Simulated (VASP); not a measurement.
Write the native input for VASP 6.6.1 that does the following.

* Task: single point
* Functional: PBE
* Potentials or basis: VASP PAW PBE potentials, release 64 (Mg_sv, Cd_sv_GW, O)
* Cutoff: 840 eV
* k mesh: 8 × 8 × 8
* Occupations: gaussian, width 0.1 eV
* Spin: no spin polarisation
* Dipole correction: no
* Further INCAR settings: ALGO = Normal; EDIFF = 1e-06; NBANDS = 57

The structure of MgCd3O4 lies in POSCAR:

```
MgCd3O4
1.0
    4.6800470188      0.0000000000      0.0000000000
    0.0000000000      4.6800470188      0.0000000000
    0.0000000000      0.0000000000      4.6800470188
Mg Cd O
1 3 4
Direct
    0.5000000000      0.5000000000      0.5000000000
    0.5000000000      0.0000000000      0.0000000000
    0.0000000000      0.0000000000      0.5000000000
    0.0000000000      0.5000000000      0.0000000000
    0.0000000000      0.5000000000      0.5000000000
    0.5000000000      0.5000000000      0.0000000000
    0.0000000000      0.0000000000      0.0000000000
    0.5000000000      0.0000000000      0.5000000000
```

One way to write it, as run:

INCAR

```
SYSTEM = MgCd3O4
PREC = Accurate ; ENCUT = 840
EDIFF = 1E-6 ; ISMEAR = 0
SIGMA = 0.1 ; LREAL = .FALSE.
LASPH = .TRUE. ; NELM = 120
ALGO = Normal ; ISIF = 2
LWAVE = .FALSE. ; LCHARG = .FALSE.
GGA = PE ; NBANDS = 57
GGA_COMPAT = .FALSE.
```

KPOINTS

```
regular mesh
0
G
  8 8 8
  0 0 0
```

Potentials or basis: VASP PAW PBE potentials, release 64 (Mg_sv, Cd_sv_GW, O).

Launch:

```console
$ cat potpaw_PBE.64/Mg_sv/POTCAR potpaw_PBE.64/Cd_sv_GW/POTCAR potpaw_PBE.64/O/POTCAR > POTCAR
$ mpirun -np 1 vasp_std > vasp.out
```

It gave:

```json
{
  "Pressure": "-0.2 GPa",
  "Band gap on the k mesh": "zero (bands 47 and 48 overlap by 0.14 eV)"
}
```

Caveat: semilocal functionals underestimate gaps, and a narrow one can read as zero.

Wall time 7.4 min on 1 thread of Intel(R) Xeon(R) 6975P-C (Granite Rapids) (shared host), peak memory 0.58 GiB.
